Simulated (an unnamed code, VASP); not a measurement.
Si2C3 in VASP and in the unnamed code

```xyz
10
Lattice="2.7257 0.0000 0.0000 -1.3628 2.3605 0.0000 0.0000 0.0000 21.3970" Properties=species:S:1:pos:R:3 pbc="T T T"
Si    0.0000    1.5737    1.0698
Si    0.0000    1.5737    5.3492
Si    1.3628    0.7868   20.3271
Si    1.3628    0.7868   16.0477
C     0.0000    1.5737   18.1874
C     0.0000    1.5737    9.6286
C     0.0000    1.5737   13.9080
C     1.3628    0.7868    3.2095
C     1.3628    0.7868    7.4889
C     1.3628    0.7868   11.7683
```

Alike in both runs: task relaxation of cell and atoms; functional PBE; k mesh 6 × 6 × 1; occupations gaussian, width 0.1 eV; no spin polarisation.

```csv
,VASP,unnamed code
version,VASP 6.6.1,unnamed code
potentials or method,"VASP PAW PBE potentials, release 64 (Si, C)","scalar-relativistic, plane waves, PAW"
plane-wave cutoff (eV),600,420
valence electrons in the cell,40,40
```

```tsv
	VASP	unnamed code	unnamed code less VASP
gap on the k mesh at the Fermi level, each at its own relaxed structure (eV)	none	none	-
relaxed volume (Å³/atom)	12.58	12.83	+0.249
relaxed length of the cell vector where the two differ most in proportion (Å)	2.617	2.662	+0.0448
```

A gap of «none» marks a metal or a gap that the smearing closes.

The k mesh is coarse, so the values compare programs but aren't converged.

Cost of the runs:

|  | VASP | unnamed code |
| --- | --- | --- |
| wall time | not given | 115 s |
| run on | 1 core | 1 thread |
| processor | Intel Xeon Platinum 8488C (Sapphire Rapids) | Intel Xeon at 2.7 GHz |
| launch command | `mpirun -np 1 vasp_std > vasp.out` | `dft run input.yaml --threads 1 --pin off --max-ram 2560MiB --backend cpu --events-out ev --progress --plain --runs-dir out` |

Each time is that of a single run on a host shared with other jobs, which can slow it. The unnamed code's time covers its whole relaxation, of 25 steps. The unnamed code was a development build. These times show the scale of the cost.
